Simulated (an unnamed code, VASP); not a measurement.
LiNbO3: VASP beside the unnamed code

Contents of INCAR:

```
SYSTEM = LiNbO3
  PREC = Accurate
  ENCUT = 520
  EDIFF = 1E-6
  ISMEAR = 0
  SIGMA = 0.05
  LREAL = .False.
  LASPH = .True.
  NELM = 100
  ALGO = Normal
  ISIF = 2
  LWAVE = .False.
  LCHARG = .False.
  GGA = PE
  NBANDS = 45
```

File KPOINTS:

```
regular mesh
0
Gamma
  6 6 6
  0 0 0
```

File POSCAR:

```
LiNbO3
1.0
    2.5948427099      1.6666731150      4.6721811297
   -2.5948427099      1.6666731150      4.6721811297
    0.0000000000     -3.3333462300      4.6721811297
Li Nb O
2 2 6
Direct
    0.2816289705      0.2816289705      0.2816289705
    0.7816289705      0.7816289705      0.7816289705
    0.0004207091      0.0004207091      0.0004207091
    0.5004207091      0.5004207091      0.5004207091
    0.1105883052      0.3579662670      0.7210657481
    0.7210657481      0.1105883052      0.3579662670
    0.3579662670      0.7210657481      0.1105883052
    0.2210657481      0.8579662670      0.6105883052
    0.8579662670      0.6105883052      0.2210657481
    0.6105883052      0.2210657481      0.8579662670
```

Input for the unnamed code:

```yaml
crystal:
  lattice:
    - [2.5948427099, 1.666673115, 4.6721811297]
    - [-2.5948427099, 1.666673115, 4.6721811297]
    - [0.0, -3.33334623, 4.6721811297]
  atoms:
    - { symbol: Li, position: [0.2816289705, 0.2816289705, 0.2816289705] }
    - { symbol: Li, position: [0.7816289705, 0.7816289705, 0.7816289705] }
    - { symbol: Nb, position: [0.0004207091, 0.0004207091, 0.0004207091] }
    - { symbol: Nb, position: [0.5004207091, 0.5004207091, 0.5004207091] }
    - { symbol: O, position: [0.1105883052, 0.357966267, 0.7210657481] }
    - { symbol: O, position: [0.7210657481, 0.1105883052, 0.357966267] }
    - { symbol: O, position: [0.357966267, 0.7210657481, 0.1105883052] }
    - { symbol: O, position: [0.2210657481, 0.857966267, 0.6105883052] }
    - { symbol: O, position: [0.857966267, 0.6105883052, 0.2210657481] }
    - { symbol: O, position: [0.6105883052, 0.2210657481, 0.857966267] }
basis:
  ecutwfc: 420
kpoints:
  mp_grid: { grid: [6, 6, 6] }
hamiltonian:
  xc: pbe
scf:
  occupations: { method: gaussian, width: 0.05 }
output:
  forces: true
  stress: true
  eigenvalues: true
```

Change from the starting cell: strain +0.1125 x Voigt [0, 1, 0, 0, 0, 0], atoms carried along.

Alike in both runs: task single point; functional PBE; k mesh 6 × 6 × 6; occupations gaussian, width 0.05 eV; no spin polarisation.

|  | VASP | unnamed code |
| --- | --- | --- |
| version | VASP 6.6.1 | unnamed code |
| potentials or method | VASP PAW PBE potentials, release 64 (Li_sv, Nb_sv, O), cutoff 520 eV | scalar-relativistic, plane waves, PAW |
| valence electrons in the cell | 68 | 68 |

The unnamed code gave:

- gap on the k mesh at the Fermi level (eV): 2.80
- least direct gap on the mesh (eV): 2.84
- rms of the force components (eV/Å): 0.680

What did VASP give for the same quantities?

gap on the k mesh at the Fermi level (eV): 2.79; least direct gap on the mesh (eV): 2.83; rms of the force components (eV/Å): 0.680.

Atom by atom the forces differ by 0.007 eV/Å (rms over components).

Noted on VASP's run: the cutoff is short for stress, so the pressure is rough.

How long it took:

|  | VASP | unnamed code |
| --- | --- | --- |
| wall time | not given | 33 s |
| run on | 1 core | 2 threads |
| processor | AMD EPYC 7R43 (Zen 3) | Intel Xeon at 2.5 GHz (Skylake/Cascade Lake) |
| launch command | `mpirun -np 1 vasp_std > vasp.out` | `dft run input.yaml --threads 2 --pin off --max-ram 5120MiB --backend cpu --events-out ev --progress --plain --runs-dir out` |

Each run was timed once on a host shared with other jobs, which can slow it. A time includes anything else that the run computed. The unnamed code was a development build.
